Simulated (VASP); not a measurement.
Write the native input for VASP 6.6.1 that does the following.

```
Task                   : single point
Functional             : PBE
Potentials or basis    : VASP PAW PBE potentials, release 64 (Ga_d, As)
Cutoff                 : 500 eV
k mesh                 : 3 × 3 × 3
Occupations            : gaussian, width 0.1 eV
Spin                   : no spin polarisation
Dipole correction      : no
Further INCAR settings : ALGO = Normal; EDIFF = 1e-06; NBANDS = 58
```

The structure of Ga7As lies in POSCAR:

```
Ga7As
1.0
    3.2462374128      1.8742160442      4.3205791757
   -3.2462374128      1.8742160442      4.3205791757
    0.0000000000     -3.7484320883      4.3205791757
Ga As
7 1
Direct
    0.5000000000      0.5000000000      0.0000000000
    0.0000000000      0.5000000000      0.5000000000
    0.5000000000      0.0000000000      0.5000000000
    0.0000000000      0.0000000000      0.5000000000
    0.5000000000      0.0000000000      0.0000000000
    0.0000000000      0.5000000000      0.0000000000
    0.0000000000      0.0000000000      0.0000000000
    0.5000000000      0.5000000000      0.5000000000
```

The cell was generated, and may not be a known phase.

These files were run (other wordings do the same):

INCAR

```
SYSTEM = Ga7As
ALGO     = Normal         ! electronic algorithm
EDIFF    = 1E-6           ! SCF threshold, eV
ENCUT    = 500            ! plane-wave cutoff, eV
GGA      = PE             ! functional
GGA_COMPAT= .False.      
ISIF     = 2              ! what is computed and relaxed
ISMEAR   = 0              ! smearing method
LASPH    = .True.         ! aspherical terms in the spheres
LCHARG   = .False.        ! write CHGCAR
LREAL    = .False.        ! projectors in reciprocal space
LWAVE    = .False.        ! write WAVECAR
NBANDS   = 58             ! bands
NELM     = 120            ! most SCF steps
PREC     = Accurate       ! precision mode
SIGMA    = 0.1            ! smearing width, eV
```

KPOINTS

```
k-points
0
Gamma
  3 3 3
  0 0 0
```

Potentials or basis: VASP PAW PBE potentials, release 64 (Ga_d, As).

The run is started by

```sh
$ cat potpaw_PBE.64/Ga_d/POTCAR potpaw_PBE.64/As/POTCAR > POTCAR
$ mpirun -np 1 vasp_std > vasp.out
```

It gave:

| Quantity | Value |
| --- | --- |
| Pressure | 0.0 GPa |
| Band gap on the k mesh | zero (bands 48 and 49 overlap by 3.79 eV) |

Caveat: the k points lie up to 0.41 Å⁻¹ apart, too coarse for converged energies and pressures of a metal.

Wall time 120 s on 1 thread of Intel(R) Xeon(R) Processor (Emerald Rapids), with other jobs on the host, peak memory 0.26 GiB.
